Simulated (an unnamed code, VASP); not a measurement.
**One calculation of CuI, two programs**

Contents of INCAR:

```
SYSTEM = CuI
ALGO     = Normal         ! electronic algorithm
EDIFF    = 1E-6           ! SCF threshold, eV
ENCUT    = 520            ! plane-wave cutoff, eV
GGA      = PE             ! functional
ISIF     = 2              ! what is computed and relaxed
ISMEAR   = -1             ! smearing method
LASPH    = .True.         ! aspherical terms in the spheres
LCHARG   = .True.         ! write CHGCAR
LELF     = .True.         ! ELF
LREAL    = .False.        ! projectors in reciprocal space
LVHAR    = .True.       
LWAVE    = .False.        ! write WAVECAR
NBANDS   = 26             ! bands
NELM     = 80             ! most SCF steps
PREC     = Accurate       ! precision mode
SIGMA    = 0.05           ! smearing width, eV
```

Contents of KPOINTS:

```
k-points
0
Gamma
  5 5 6
  0 0 0
```

Contents of POSCAR:

```
CuI
1.0
    3.6569591127     -3.6353286563      0.0000000000
    3.6569591127      3.6353286563      0.0000000000
    0.0000000000      0.0000000000      4.2190750878
I Cu
2 2
Direct
    0.2299573200      0.7700426800      0.2500000000
    0.7700426800      0.2299573200      0.7500000000
    0.5795611700      0.4204388300      0.2500000000
    0.4204388300      0.5795611700      0.7500000000
```

input.yaml

```yaml
crystal:
  lattice:
    - [3.6569591127, -3.6353286563, 0.0]
    - [3.6569591127, 3.6353286563, 0.0]
    - [0.0, 0.0, 4.2190750878]
  atoms:
    - { symbol: I, position: [0.22995732, 0.77004268, 0.25] }
    - { symbol: I, position: [0.77004268, 0.22995732, 0.75] }
    - { symbol: Cu, position: [0.57956117, 0.42043883, 0.25] }
    - { symbol: Cu, position: [0.42043883, 0.57956117, 0.75] }
hamiltonian:
  xc: pbe
  pseudopotentials: { kind: paw }
kpoints:
  mp_grid: { grid: [5, 5, 6] }
scf:
  occupations: { method: fermi_dirac, width: 0.05 }
output:
  forces: true
  stress: true
  eigenvalues: true
  write_density: true
  write_potential: true
  elf: true
  volumetric_format: npy
```

Alike in both runs: task single point; functional PBE; k mesh 5 × 5 × 6; occupations fermi-dirac, width 0.05 eV; no spin polarisation.

|  | VASP | unnamed code |
| --- | --- | --- |
| version | VASP 6.6.1 | unnamed code |
| potentials or method | VASP PAW PBE potentials, release 64 (I, Cu) | unnamed-code PAW |
| plane-wave cutoff (eV) | 520 | 420 |
| valence electrons in the cell | 36 | 72 |

|  | VASP | unnamed code | unnamed code less VASP |
| --- | --- | --- | --- |
| gap on the k mesh at the Fermi level (eV) | 1.11 | 1.09 | -0.013 |
| least direct gap on the mesh (eV) | 1.11 | 1.09 | -0.013 |
| pressure (GPa) | 4.5 | 4.4 | -0.12 |
| traceless stress, the component that is largest in VASP (GPa) | -2.97 | -2.90 | +0.069 |
| rms of the force components (eV/Å) | 0.313 | 0.308 | -0.0056 |

Atom by atom the forces differ by 0.007 eV/Å (rms over components). The functional is the same, so the differences come from potentials, cutoffs and numerics. VASP's potentials hold 36 valence electrons a cell and the unnamed code's 72, so a difference there can come from the potentials and not from the codes.

Neither program's run includes spin-orbit coupling. Noted on the unnamed code's run: odd divisions of the mesh miss points on the zone boundary, where band edges often lie, so the gap on the mesh can be too wide.

Time and hardware:

|  | VASP | unnamed code |
| --- | --- | --- |
| wall time | not given | 7.5 s |
| run on | 1 core | 2 threads |
| processor | Intel Xeon 6975P-C (Granite Rapids) | Arm Neoverse V1 |
| launch command | `mpirun -np 1 vasp_std > vasp.out` | `dft run input.yaml --threads 2 --pin off --max-ram 5120MiB --backend cpu --events-out ev --progress --plain --runs-dir out` |

Each time is that of a single run on a shared host, so it is rough. A time includes anything else that the run computed. The unnamed code was a development build. These times show the scale of the cost.
